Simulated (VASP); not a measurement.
# K (Pm-3m) in VASP: single point with r2SCAN

Aim: the single point of K with r2SCAN.

Everything below comes from runs of VASP 6.6.1. Logs are shortened: lines on timing, memory, paths and dates and some standing lists are left out, and cuts for length are marked.

### Step 1. The cell of the first run

It takes space group Pm-3m (No. 221, cubic). The conventional cell has a = 4.315 Å, b = 4.315 Å, c = 4.315 Å, α = 90.00°, β = 90.00°, γ = 90.00°. K (site symmetry m-3m) has 6 K at 4.31 Å within 5.7 Å.

This isn't the form of K at room conditions, which is bcc.

### Step 2. Single point, r2SCAN

Contents of POSCAR:

```
K
1.0
    4.3145432131      0.0000000000      0.0000000000
    0.0000000000      4.3145432131      0.0000000000
    0.0000000000      0.0000000000      4.3145432131
K
1
Direct
    0.0000000000      0.0000000000      0.0000000000
```

Contents of INCAR.step1:

```
PREC = Accurate
ENCUT = 550
ISMEAR = 0
SIGMA = 0.1
LREAL = False
LASPH = True
NELM = 120
NBANDS = 10
GGA = PE
ALGO = Normal
EDIFF = 1E-5
LWAVE = True
LCHARG = False
GGA_COMPAT = False
```

Contents of INCAR.step2:

```
PREC = Accurate
ENCUT = 550
EDIFF = 1E-6
ISMEAR = 0
SIGMA = 0.1
LREAL = False
LASPH = True
NELM = 120
ALGO = Normal
ISIF = 2
LWAVE = False
LCHARG = False
METAGGA = R2SCAN
LMIXTAU = True
NBANDS = 10
ISTART = 1
GGA_COMPAT = False
```

Contents of KPOINTS:

```
regular mesh
0
Gamma
  5 5 5
```

Potentials or basis: VASP PAW PBE potentials, release 64 (K_sv).

Started as:

```console
cat potpaw_PBE.64/K_sv/POTCAR > POTCAR
cp INCAR.step1 INCAR
mpirun -np 1 vasp_std > vasp.out
cp INCAR.step2 INCAR
mpirun -np 1 vasp_std > vasp.out
```

OUTCAR:

```text
PREC = Accurate
   ENCUT = 550
   EDIFF = 1E-6
   ISMEAR = 0
   LREAL = False
   LASPH = True
   NELM = 120
   ISIF = 2
   METAGGA = R2SCAN
   ISTART = 1

 ion  position               nearest neighbor table
   1  0.000  0.000  0.000-

  LATTYP: Found a simple cubic cell.
 ALAT       =     4.3145432131

  Lattice vectors:

 A1 = (   4.3145432131,   0.0000000000,   0.0000000000)
 A2 = (   0.0000000000,   4.3145432131,   0.0000000000)
 A3 = (   0.0000000000,   0.0000000000,   4.3145432131)

Analysis of symmetry for initial positions (statically):
=====================================================================
 Subroutine PRICEL returns:
 Original cell was already a primitive cell.

 Routine SETGRP: Setting up the symmetry group for a
 simple cubic supercell.

 Subroutine GETGRP returns: Found 48 space group operations
 (whereof 48 operations were pure point group operations)
 out of a pool of 48 trial point group operations.

The static configuration has the point symmetry O_h .

Analysis of symmetry for dynamics (positions and initial velocities):
=====================================================================
 Subroutine PRICEL returns:
 Original cell was already a primitive cell.

 Routine SETGRP: Setting up the symmetry group for a
 simple cubic supercell.

 Subroutine GETGRP returns: Found 48 space group operations
 (whereof 48 operations were pure point group operations)
 out of a pool of 48 trial point group operations.

The dynamic configuration has the point symmetry O_h .

 Subroutine INISYM returns: Found 48 space group operations
 (whereof 48 operations are pure point group operations),
 and found     1 'primitive' translations

----------------------------------------------------------------------------------------

                                     Primitive cell

  volume of cell :      80.3164

  direct lattice vectors                    reciprocal lattice vectors
     4.314543213  0.000000000  0.000000000     0.231774246  0.000000000  0.000000000
     0.000000000  4.314543213  0.000000000     0.000000000  0.231774246  0.000000000
     0.000000000  0.000000000  4.314543213     0.000000000  0.000000000  0.231774246

  length of vectors
     4.314543213  4.314543213  4.314543213     0.231774246  0.231774246  0.231774246

  position of ions in fractional coordinates (direct lattice)
     0.000000000  0.000000000  0.000000000

  ion indices of the primitive-cell ions
   primitive index   ion index
                 1           1

----------------------------------------------------------------------------------------

 KPOINTS: regular mesh

Automatic generation of k-mesh.
 Grid dimensions read from file:
 generate k-points for:    5    5    5

 Generating k-lattice:

  Cartesian coordinates                     Fractional coordinates (reciprocal lattice)
     0.046354849  0.000000000  0.000000000     0.200000000  0.000000000  0.000000000
     0.000000000  0.046354849  0.000000000     0.000000000  0.200000000  0.000000000
     0.000000000  0.000000000  0.046354849     0.000000000  0.000000000  0.200000000

  Length of vectors
     0.046354849  0.046354849  0.046354849

  Shift w.r.t. Gamma in fractional coordinates (k-lattice)
     0.000000000  0.000000000  0.000000000

 Subroutine IBZKPT returns following result:
 ===========================================

 Found     10 irreducible k-points:

 Following reciprocal coordinates:
            Coordinates               Weight
  0.000000  0.000000  0.000000      1.000000
  0.200000  0.000000  0.000000      6.000000
  0.400000  0.000000  0.000000      6.000000
  0.200000  0.200000  0.000000     12.000000
  0.400000  0.200000  0.000000     24.000000
  0.400000  0.400000  0.000000     12.000000
  0.200000  0.200000  0.200000      8.000000
  0.400000  0.200000  0.200000     24.000000
  0.400000  0.400000  0.200000     24.000000
  0.400000  0.400000  0.400000      8.000000
   k-points           NKPTS =     10   k-points in BZ     NKDIM =     10   number of bands    NBANDS=     10
   number of dos      NEDOS =    301   number of ions     NIONS =      1
   total plane-waves  NPLWV =  46656
   dimension x,y,z NGX =    36 NGY =   36 NGZ =   36
   dimension x,y,z NGXF=    72 NGYF=   72 NGZF=   72
   ions per type =               1
   NGX,Y,Z   is equivalent  to a cutoff of  13.87, 13.87, 13.87 a.u.
   NGXF,Y,Z  is equivalent  to a cutoff of  27.74, 27.74, 27.74 a.u.
 SYSTEM =  unknown system
   PREC   = accura    normal or accurate (medium, high low for compatibility)
   ISTART =      1    job   : 0-new  1-cont  2-samecut
   ICHARG =      0    charge: 1-file 2-atom 10-const
   ISPIN  =      1    spin polarized calculation?
   LNONCOLLINEAR =      F non collinear calculations
   LSORBIT =      F    spin-orbit coupling
   LASPH  =      T    aspherical Exc in radial PAW
   ENCUT  =  550.0 eV  40.42 Ry    6.36 a.u.   8.25  8.25  8.25*2*pi/ulx,y,z
   NELM   =    120;   NELMIN=  2; NELMDL=  0     # of ELM steps
   EDIFF  = 0.1E-05   stopping-criterion for ELM
   LREAL  =      F    real-space projection
   EDIFFG = 0.1E-04   stopping-criterion for IOM
   NSW    =      0    number of steps for IOM
   IBRION =     -1    ionic relax: 0-MD 1-quasi-New 2-CG
   NFREE  =      0    steps in history (QN), initial steepest desc. (CG)
   ISIF   =      2    stress and relaxation
   ISYM   =      2    0-nonsym 1-usesym 2-fastsym
   POTIM  = 0.5000    time-step for ionic-motion
   TEBEG  =    0.0;   TEEND  =   0.0 temperature during run
   PSTRESS=    0.0 pullay stress
   NELECT =       9.0000    total number of electrons
   NUPDOWN=      -1.0000    fix difference up-down
   EMIN   =  10.00;   EMAX   =-10.00  energy-range for DOS
   EFERMI =   0.00;   METHOD = LEGACY
   ISMEAR =     0;   SIGMA  =   0.10  broadening in eV -4-tet -1-fermi 0-gaus
   EFERMI_NEDOS =   21; number of points for ismear=-14 and -15
   IALGO  =     38    algorithm
   IMIX   =      4    mixing-type and parameters
     AMIX     =   0.40;   BMIX     =  1.00
     AMIX_MAG =   1.60;   BMIX_MAG =  1.00
  volume/ion in A,a.u.               =      80.32       542.00
  Fermi-wavevector in a.u.,A,eV,Ry     =   0.789261  1.491488  8.475525  0.622934
  Thomas-Fermi vector in A             =   1.894368
   LORBIT       =      0    0 simple, 1 ext, 2 COOP (PROOUT), +10 PAW based schemes
   METAGGA = R2SCAN    functional components
   LHFCALC =     F    Hartree Fock is set to
   AEXX    =    0.0000 exact exchange contribution
   IVDW    =     0    specifies the selected vdW correction
   LEPSILON=     F    determine dielectric tensor
   LRPA    =     F    only Hartree local field effects (RPA)
 non-spin polarized calculation
 Gauss-broadening in eV      SIGMA  =   0.10
  energy-cutoff  :      550.00
  volume of cell :       80.32
 maximum number of plane-waves:      2373
 NGX is ok and might be reduce to    36

 number of electron       9.0000001 magnetization

 Free energy of the ion-electron system (eV)
  ---------------------------------------------------
  ext. energy  EPLUGINS =         0.00000000
  ---------------------------------------------------
  free energy    TOTEN  =        -5.89043109 eV

  energy without entropy =       -5.88219601  energy(sigma->0) =       -5.88631355

 E-fermi :  -0.2829     XC(G=0):  -5.6774

 val. band max:       -0.5572378846   @ k =   0.4000   0.2000   0.0000
 cond. band min:      -0.2304934604   @ k =   0.4000   0.2000   0.2000
 fundamental gap:      0.3267444242
 Fermi energy:        -0.2829198637

 k-point     1 :       0.0000    0.0000    0.0000
  band No.  band energies     occupation
      1     -34.1347      2.00000
      2     -16.7996      2.00000
      3     -16.7996      2.00000
      4     -16.7996      2.00000
      5      -2.3944      2.00000
      6       2.9960      0.00000
      7       2.9960      0.00000
      8       6.4330      0.00000
      9       6.4330      0.00000
     10       6.4330      0.00000

 k-point     2 :       0.2000    0.0000    0.0000
  band No.  band energies     occupation
      1     -34.1333      2.00000
      2     -16.8278      2.00000
      3     -16.7972      2.00000
      4     -16.7972      2.00000
      5      -2.0052      2.00000
      6       2.4331      0.00000
      7       3.1927      0.00000
      8       5.5184      0.00000
      9       5.5184      0.00000
     10       5.9432      0.00000

 k-point     3 :       0.4000    0.0000    0.0000
  band No.  band energies     occupation
      1     -34.1311      2.00000
      2     -16.8728      2.00000
      3     -16.7932      2.00000
      4     -16.7932      2.00000
      5      -0.8992      2.00000
      6       0.7512      0.00000
      7       3.5921      0.00000
      8       4.9415      0.00000
      9       4.9415      0.00000
     10       6.5686      0.00000

 k-point     4 :       0.2000    0.2000    0.0000
  band No.  band energies     occupation
      1     -34.1320      2.00000
      2     -16.8259      2.00000
      3     -16.8239      2.00000
      4     -16.7948      2.00000
      5      -1.6268      2.00000
      6       2.6036      0.00000
      7       2.8052      0.00000
      8       4.5863      0.00000
      9       5.4597      0.00000
     10       6.0011      0.00000

 k-point     5 :       0.4000    0.2000    0.0000
  band No.  band energies     occupation
      1     -34.1297      2.00000
      2     -16.8692      2.00000
      3     -16.8202      2.00000
      4     -16.7909      2.00000
      5      -0.5572      1.99990
      6       1.0625      0.00000
      7       3.3463      0.00000
      8       4.1270      0.00000
      9       5.0792      0.00000
     10       5.9810      0.00000

 k-point     6 :       0.4000    0.4000    0.0000
  band No.  band energies     occupation
      1     -34.1276      2.00000
      2     -16.8638      2.00000
      3     -16.8630      2.00000
      4     -16.7871      2.00000
      5       0.3467      0.00000
      6       1.7665      0.00000
      7       2.1384      0.00000
      8       3.3075      0.00000
      9       5.3065      0.00000
     10       5.4225      0.00000

 k-point     7 :       0.2000    0.2000    0.2000
  band No.  band energies     occupation
      1     -34.1306      2.00000
      2     -16.8239      2.00000
      3     -16.8211      2.00000
      4     -16.8211      2.00000
      5      -1.2600      2.00000
      6       2.7932      0.00000
      7       2.7932      0.00000
      8       4.0323      0.00000
      9       5.1184      0.00000
     10       5.1184      0.00000

 k-point     8 :       0.4000    0.2000    0.2000
  band No.  band energies     occupation
      1     -34.1284      2.00000
      2     -16.8657      2.00000
      3     -16.8183      2.00000
      4     -16.8166      2.00000
      5      -0.2305      0.45844
      6       1.3719      0.00000
      7       3.3085      0.00000
      8       4.1405      0.00000
      9       4.4463      0.00000
     10       5.1961      0.00000

 k-point     9 :       0.4000    0.4000    0.2000
  band No.  band energies     occupation
      1     -34.1262      2.00000
      2     -16.8604      2.00000
      3     -16.8597      2.00000
      4     -16.8131      2.00000
      5       0.6372      0.00000
      6       2.1076      0.00000
      7       2.2191      0.00000
      8       3.5434      0.00000
      9       4.6545      0.00000
     10       4.9958      0.00000

 k-point    10 :       0.4000    0.4000    0.4000
  band No.  band energies     occupation
      1     -34.1241      2.00000
      2     -16.8553      2.00000
      3     -16.8543      2.00000
      4     -16.8543      2.00000
      5       1.3998      0.00000
      6       2.3726      0.00000
      7       2.3726      0.00000
      8       3.9309      0.00000
      9       4.4459      0.00000
     10       4.4459      0.00000

------------------------ aborting loop because EDIFF is reached ----------------------------------------

  FORCE on cell =-STRESS in cart. coord.  units (eV):
  Direction    XX          YY          ZZ          XY          YZ          ZX
  --------------------------------------------------------------------------------------
  -------------------------------------------------------------------------------------
  Total       -0.0032122     -0.0032122     -0.0032122      0.0000000     -0.0000000     -0.0000000
  in kB       -0.0640781     -0.0640781     -0.0640781      0.0000000     -0.0000000     -0.0000000
  external PRESSURE =      -0.0640781 kB  Pullay stress =       0.0000000 kB

 VOLUME and BASIS-vectors are now :
 -----------------------------------------------------------------------------
  energy-cutoff  :      550.00
  volume of cell :       80.32
      direct lattice vectors                 reciprocal lattice vectors
     4.314543213  0.000000000  0.000000000     0.231774246  0.000000000  0.000000000
     0.000000000  4.314543213  0.000000000     0.000000000  0.231774246  0.000000000
     0.000000000  0.000000000  4.314543213     0.000000000  0.000000000  0.231774246

 POSITION                                       TOTAL-FORCE (eV/Angst)
 -----------------------------------------------------------------------------------
      0.00000      0.00000      0.00000         0.000000      0.000000      0.000000
 -----------------------------------------------------------------------------------
    total drift:                                0.000000     -0.000000     -0.000000

  FREE ENERGIE OF THE ION-ELECTRON SYSTEM (eV)
  ---------------------------------------------------
  free  energy   TOTEN  =        -5.8904310855 eV

  energy  without entropy=       -5.8821960115  energy(sigma->0) =       -5.88631355
```

Wall time 45 s (1 thread of Intel Xeon (Emerald Rapids), shared host); peak memory 0.21 GiB.

What came out:

```
Free energy            : -5.8904 eV
Pressure               : 0.0 GPa
Band gap on the k mesh : zero (an odd number of electrons rules out a gap without spin polarisation)
```

Levels at points of the mesh, in eV from the Fermi level:
| k point | band 2 | band 3 | band 4 | band 5 | band 6 | band 7 | band 8 | band 9 |
| --- | --- | --- | --- | --- | --- | --- | --- | --- |
| (0.00, 0.00, 0.00) | -16.52 | -16.52 | -16.52 | -2.11 | 3.28 | 3.28 | 6.72 | 6.72 |

Caveat: the PAW data sets were made with another functional, which shifts forces and pressure a little.

The gap in the log of VASP goes by the Fermi energy; the results here count the filled bands.